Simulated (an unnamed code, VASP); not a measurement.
# Hf2TaO3 in VASP and in the unnamed code

```
Hf Ta O
1.0
     2.64193    1.52532    3.84204
    -2.64193    1.52532    3.84204
     0.00000   -3.05064    3.84204
Hf Ta O
2 1 3
Direct
  0.78408 0.78408 0.78408
  0.21592 0.21592 0.21592
  0.50000 0.50000 0.50000
  0.50000 0.00000 0.50000
  0.50000 0.50000 0.00000
  0.00000 0.50000 0.50000
```

Change from the starting cell: species swapped into the Ce2Fe3Rh type (R-3m, No. 166).

Alike in both runs: task single point; functional PBE; k mesh 6 × 6 × 6; occupations gaussian, width 0.1 eV; collinear spin.

|  | VASP | unnamed code |
| --- | --- | --- |
| version | VASP 6.6.1 | unnamed code |
| potentials or method | VASP PAW PBE potentials, release 64 (Hf_pv, Ta_pv, O) | scalar-relativistic, plane waves, PAW |
| plane-wave cutoff (eV) | 600 | 420 |
| valence electrons in the cell | 49 | 83 |

```csv
,VASP,unnamed code,unnamed code less VASP
gap on the k mesh at the Fermi level (eV),none,none,-
pressure (GPa),-1.2,0.0,+1.28
"traceless stress, the component that is largest in VASP (GPa)",-0.52,-0.18,+0.337
rms of the force components (eV/Å),0.089,0.010,-0.0798
net moment per atom (μB),0.00,0.00,0.000
```

Atom by atom the forces differ by 0.080 eV/Å (rms over components). A gap of «none» marks a metal or a gap that the smearing closes. With one functional, cell and mesh, what is left measures potentials, basis and numerics. VASP's potentials hold 49 valence electrons a cell and the unnamed code's 83, so a difference there can come from the potentials and not from the codes. The unnamed code's warnings: seeded moment not kept.

Neither program's run includes spin-orbit coupling.

How long it took:

- unnamed code: 63 s of wall time on 1 thread of an AMD EPYC (Zen 3), started by `dft run input.yaml --threads 1 --pin off --max-ram 2560MiB --backend cpu --events-out ev --progress --plain --runs-dir out`.

Each time is that of a single run on a host shared with other jobs, which can slow it. A run may also have computed things that aren't shown. The unnamed code was a development build.
